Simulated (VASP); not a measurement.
Li3Ge4N:

```
Li Ge N
1.0
    -2.51871    2.51871    4.77885
     2.51871   -2.51871    4.77885
     2.51871    2.51871   -4.77885
Li Ge N
3 4 1
Direct
  0.74076 0.74076 0.00000
  0.25924 0.25924 0.00000
  0.00000 0.00000 0.00000
  0.55410 0.05410 0.50000
  0.94590 0.44590 0.50000
  0.75000 0.25000 0.50000
  0.25000 0.75000 0.50000
  0.50000 0.50000 0.00000
```

The cell was generated, and may not be a known phase.

```yaml
Program: VASP 6.6.1
Task: relaxation of cell and atoms
Functional: PBE
Potentials_or_basis: VASP PAW PBE potentials, release 64 (Li_sv, Ge_d, N)
Cutoff: 600 eV
k_mesh: 5 × 5 × 5
Occupations: gaussian, width 0.2 eV
Spin: no spin polarisation
```

At the start: pressure 23.4 GPa; volume 15.16 Å³/atom.

Question: Where does the relaxation end?

Answer: Over 20 steps the energy falls by 850.5 meV/atom and the volume is 16.18 Å³/atom (+6.8 %); space group I-4m2 (No. 119, to 0.1 Å) before, I4/mmm (No. 139, to 0.1 Å).

Step by step:
```csv
step,energy change (eV),largest force (eV/Å),pressure (GPa),volume (Å³)
1,0.0000,14.9484,23.45,121.27
2,-4.2245,0.6229,-6.42,161.25
3,-5.4494,0.8454,-3.33,139.33
4,-5.4578,0.8510,-3.11,138.84
5,-5.4709,0.8771,-2.36,136.77
6,-5.6563,0.9396,-1.18,132.65
7,-5.8854,1.0245,4.36,120.69
8,-5.9882,0.9844,4.23,121.09
9,-6.1107,1.1975,4.92,122.27
10,-6.3343,0.9974,2.39,126.92
11,-6.5257,0.7054,-1.21,136.19
12,-6.5294,0.6665,-1.63,137.73
13,-6.6242,0.4993,-1.55,135.89
14,-6.7682,0.2570,-0.79,131.40
15,-6.6485,0.4006,2.96,122.22
16,-6.7907,0.2853,0.23,128.66
17,-6.7909,0.2806,-0.01,128.96
18,-6.7989,0.1343,0.22,128.65
19,-6.8002,0.0337,0.45,128.43
20,-6.8039,0.0308,0.12,129.45
```

Final structure:
```yaml
crystal:
  lattice:
    - [-2.44624, 2.44624, 5.40828]
    - [2.44624, -2.44624, 5.40828]
    - [2.44624, 2.44624, -5.40828]
  atoms:
    - { symbol: Li, position: [0.67038, 0.67038, 0.00000] }
    - { symbol: Li, position: [0.32962, 0.32962, 0.00000] }
    - { symbol: Li, position: [0.00000, 0.00000, 0.00000] }
    - { symbol: Ge, position: [0.50064, 0.00064, 0.50000] }
    - { symbol: Ge, position: [0.99936, 0.49936, 0.50000] }
    - { symbol: Ge, position: [0.75000, 0.25000, 0.50000] }
    - { symbol: Ge, position: [0.25000, 0.75000, 0.50000] }
    - { symbol: N, position: [0.50000, 0.50000, 0.00000] }
```

Caveat: the cutoff is under 1.25 times the usual one of these potentials, so pressure, stress and relaxed cells hold a basis-set (Pulay) error.

Time and hardware: the PBE cell relaxation behind this (8 atoms in its input) took 43 min of wall time on one MPI rank of Intel Xeon Platinum 8259CL (Skylake/Cascade Lake). Launch command: `mpirun -np 1 vasp_std > vasp.out`. The host was shared with other jobs.
